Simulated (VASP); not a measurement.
Runs of VASP 6.6.1 on MoS2. Symmetry: P6_3/mmc, No. 194, hexagonal system. Conventional cell: a = 3.169 Å, b = 3.169 Å, c = 12.324 Å, α = 90.00°, β = 90.00°, γ = 120.00°. Within 3.2 Å of Mo (site symmetry -6m2) lie 6 S at 2.41 Å and 6 Mo at 3.17 Å. Within 3.2 Å of S (site symmetry 3m) lie 3 Mo at 2.41 Å and 7 S at 3.13 to 3.17 Å. 

```csv
level,potentials or basis,U,k mesh,cutoff (eV),smearing,gap on the mesh (eV),pressure (GPa),largest force (eV/Å)
LDA,"VASP PAW LDA potentials, release 64 (Mo_sv, S)",-,10 × 10 × 3,520,fermi-dirac 0.05 eV,0.86,-5.6,0.46
PBE,"VASP PAW PBE potentials, release 64 (Mo_sv, S)",-,12 × 12 × 2,500,fermi-dirac 0.02 eV,0.90,1.9,0.08
LDA+U,"VASP PAW LDA potentials, release 64 (Mo_sv, S)",Mo d U = 8.0 eV,10 × 10 × 3,520,fermi-dirac 0.05 eV,(b),-0.1,0.13
LDA+U,"VASP PAW LDA potentials, release 64 (Mo_sv, S)",Mo d U = 4.0 eV,10 × 10 × 3,520,fermi-dirac 0.05 eV,(c),-3.1,0.19
PBE,"VASP PAW PBE potentials, release 64 (Mo_sv, S)",-,6 × 6 × 2,500,gaussian 0.01 eV,0.90,(a),0.07
```

Alike in all rows: task single point; no spin polarisation; cell as given.

Fill in the values left out.

(a) 1.8; (b) 1.00; (c) 0.89.

Caveats: the cell stands under tension (at least some runs); this functional lacks dispersion, which binds layers or chains, so the pressure and a relaxed spacing across them are unreliable (at least some runs).

A k mesh can miss the band edges, and the runs leave out spin-orbit coupling on Mo.

Wall times with 6 atoms in the input: LDA single point, 66 s on one MPI rank of AMD EPYC 9R45 (Zen 5); LDA+U single point (2 runs), 68 to 80 s each on one MPI rank of AMD EPYC 9R45 (Zen 5); PBE single point (2 runs), 56 s to 2.3 min each on one MPI rank of Intel Xeon Platinum 8259CL (Skylake/Cascade Lake). Launch command: `mpirun -np 1 vasp_std > vasp.out`. Each time covers all that its run computed. The hosts were shared with other jobs.
